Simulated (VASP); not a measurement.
A run of VASP 6.6.1:

The input INCAR:

```
ALGO = Normal
EDIFF = 1E-7
EDIFFG = -0.01
ENCUT = 500
GGA = PS
GGA_COMPAT = F
IBRION = 2
ISIF = 3
ISMEAR = -1
LASPH = T
LCHARG = F
LREAL = F
LWAVE = F
NELM = 120
NELMIN = 4
NSW = 80
PREC = Accurate
SIGMA = 0.1
```

File KPOINTS:

```
k-points
0
Gamma
  6 6 6
```

File POSCAR:

```
ScGa3
1.0
    4.0950000000      0.0000000000      0.0000000000
    0.0000000000      4.0950000000      0.0000000000
    0.0000000000      0.0000000000      4.0950000000
Sc Ga
1 3
Direct
    0.0000000000      0.0000000000      0.0000000000
    0.0000000000      0.5000000000      0.5000000000
    0.5000000000      0.0000000000      0.5000000000
    0.5000000000      0.5000000000      0.0000000000
```

Potentials or basis: VASP PAW PBE potentials, release 64 (Sc_sv, Ga_d).

The run is started by

```sh
$ cat potpaw_PBE.64/Sc_sv/POTCAR potpaw_PBE.64/Ga_d/POTCAR > POTCAR
$ mpirun -np 1 vasp_std > vasp.out
```

Hardware: 1 thread of Intel(R) Xeon(R) Processor (Emerald Rapids), with other jobs on the host.

Task: How long does it take, and how much memory?

Result: Run time: 100 s on 1 thread of Intel(R) Xeon(R) Processor (Emerald Rapids), with other jobs on the host, peak memory 0.19 GiB. Counts: scf iterations 31, k points 20, ion steps 3.
